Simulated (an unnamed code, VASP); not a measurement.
GaN in VASP and in the unnamed code

File POSCAR:

```
GaN
1.0
    0.0000000000      2.2074978911      2.2074978911
    2.2074978911      0.0000000000      2.2074978911
    2.2074978911      2.2074978911      0.0000000000
Ga N
1 1
Direct
    0.0000000000      0.0000000000      0.0000000000
    0.2500000000      0.2500000000      0.2500000000
```

File INCAR.step1:

```
PREC = Accurate ; ENCUT = 1460
ISMEAR = -1 ; SIGMA = 0.05
LREAL = False ; LASPH = True
NELM = 120 ; NBANDS = 16
GGA = PE ; ALGO = Normal
EDIFF = 1E-5 ; LWAVE = True
LCHARG = False ; GGA_COMPAT = False
```

File INCAR.step2:

```
PREC = Accurate ; ENCUT = 1460
EDIFF = 1E-6 ; ISMEAR = -1
SIGMA = 0.05 ; LREAL = False
LASPH = True ; NELM = 120
ALGO = Normal ; ISIF = 2
LWAVE = False ; LCHARG = True
METAGGA = R2SCAN ; LMIXTAU = True
IVDW = 12 ; VDW_S6 = 1.0
VDW_S8 = 0.78981345 ; VDW_A1 = 0.49484001
VDW_A2 = 5.73083694 ; LELF = True
LVHAR = True ; NBANDS = 16
ISTART = 1 ; GGA_COMPAT = False
```

Contents of KPOINTS:

```
Automatic mesh
0
Gamma
  10 10 10
```

File input.yaml:

```yaml
crystal:
  lattice:
    - [0.0, 2.2074978911, 2.2074978911]
    - [2.2074978911, 0.0, 2.2074978911]
    - [2.2074978911, 2.2074978911, 0.0]
  atoms:
    - { symbol: Ga, position: [0.0, 0.0, 0.0] }
    - { symbol: "N", position: [0.25, 0.25, 0.25] }
hamiltonian:
  xc: r2scan
  pseudopotentials: { kind: paw }
  dispersion: d3bj
kpoints:
  mp_grid: { grid: [10, 10, 10] }
scf:
  occupations: { method: fermi_dirac, width: 0.05 }
output:
  forces: true
  stress: true
  eigenvalues: true
  write_density: true
  write_potential: true
  elf: true
  volumetric_format: npy
```

Alike in both runs: task single point; functional r2SCAN; dispersion D3(BJ); k mesh 10 × 10 × 10; occupations fermi-dirac, width 0.05 eV; no spin polarisation.

|  | VASP | unnamed code |
| --- | --- | --- |
| version | VASP 6.6.1 | unnamed code |
| potentials or method | VASP PAW PBE potentials, release 64 (Ga_d, N_h) | unnamed-code PAW |
| plane-wave cutoff (eV) | 1460 | 500 |
| valence electrons in the cell | 18 | 18 |

|  | VASP | unnamed code | unnamed code less VASP |
| --- | --- | --- | --- |
| gap on the k mesh at the Fermi level (eV) | 2.53 | 2.54 | +0.013 |
| least direct gap on the mesh (eV) | 2.53 | 2.54 | +0.013 |
| pressure (GPa) | 11.6 | 10.4 | -1.12 |

VASP's potentials were made for PBE, not for r2SCAN.

Cost of the runs:

- unnamed code: 1.8 s of wall time on 2 threads of an Arm Neoverse V2, started by `dft run input.yaml --threads 2 --pin off --max-ram 5120MiB --backend cpu --events-out ev --progress --plain --runs-dir out`.

Each time is that of a single run on a host shared with other jobs, which can slow it. A run may also have computed things that aren't shown. The unnamed code was a development build. These times show the scale of the cost.
